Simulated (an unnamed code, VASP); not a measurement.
## PbSe: VASP beside the unnamed code

Contents of POSCAR:

```
PbSe
1.0
    0.0000000000      3.4232041310      3.4232041310
    3.4232041310      0.0000000000      3.4232041310
    3.4232041310      3.4232041310      0.0000000000
Pb Se
1 1
Direct
    0.0000000000      0.0000000000      0.0000000000
    0.2500000000      0.2500000000      0.2500000000
```

File INCAR.step1:

```
PREC = Accurate
ENCUT = 520
EDIFF = 1E-5
ISMEAR = -1
SIGMA = 0.05
LREAL = F
LASPH = T
NELM = 80
ALGO = Normal
ISIF = 2
LWAVE = T
LCHARG = F
NBANDS = 17
GGA = PE
```

File INCAR.step2:

```
PREC = Accurate
ENCUT = 520
EDIFF = 1E-6
ISMEAR = -1
SIGMA = 0.05
LREAL = F
LASPH = T
NELM = 80
ALGO = Normal
ISIF = 2
LWAVE = F
LCHARG = F
GGA = PE
LHFCALC = T
HFSCREEN = 0.2079
PRECFOCK = Normal
NBANDS = 17
ISTART = 1
```

Contents of KPOINTS:

```
regular mesh
0
Gamma
  4 4 4
```

Input for the unnamed code:

```yaml
crystal:
  lattice:
    - [0.0, 3.423204131, 3.423204131]
    - [3.423204131, 0.0, 3.423204131]
    - [3.423204131, 3.423204131, 0.0]
  atoms:
    - { symbol: Pb, position: [0.0, 0.0, 0.0] }
    - { symbol: Se, position: [0.25, 0.25, 0.25] }
kpoints:
  mp_grid: { grid: [4, 4, 4] }
hamiltonian:
  xc: hse06
scf:
  occupations: { method: fermi_dirac, width: 0.05 }
  n_extra_bands: 4
output:
  forces: true
  stress: true
  eigenvalues: true
```

Alike in both runs: task single point; functional HSE06; k mesh 4 × 4 × 4; occupations fermi-dirac, width 0.05 eV; no spin polarisation.

```csv
,VASP,unnamed code
version,VASP 6.6.1,unnamed code
potentials or method,"VASP PAW PBE potentials, release 64 (Pb_d, Se)",plane waves
plane-wave cutoff (eV),520,420
valence electrons in the cell,20,30
```

```tsv
	VASP	unnamed code	unnamed code less VASP
pressure (GPa)	0.0	0.1	+0.07
```

VASP's potentials hold 20 valence electrons a cell and the unnamed code's 30, so a difference there can come from the potentials and not from the codes. The unnamed code's warnings: stress exchange threshold loose, stress scf threshold loose.

Spin-orbit coupling is off throughout.

Time and hardware:

|  | VASP | unnamed code |
| --- | --- | --- |
| wall time | not given | 23 s |
| run on | 1 core | 4 threads |
| processor | Intel Xeon Platinum 8375C (Ice Lake) | not recorded |
| launch command | `mpirun -np 1 vasp_std > vasp.out` | `dft run input.yaml --threads 4 --pin off --max-ram 3686MiB --backend cpu --events-out ev --progress --plain --runs-dir out` |

Each run was timed once on a shared host, so it is rough. A run may also have computed things that aren't shown. The unnamed code was a development build.
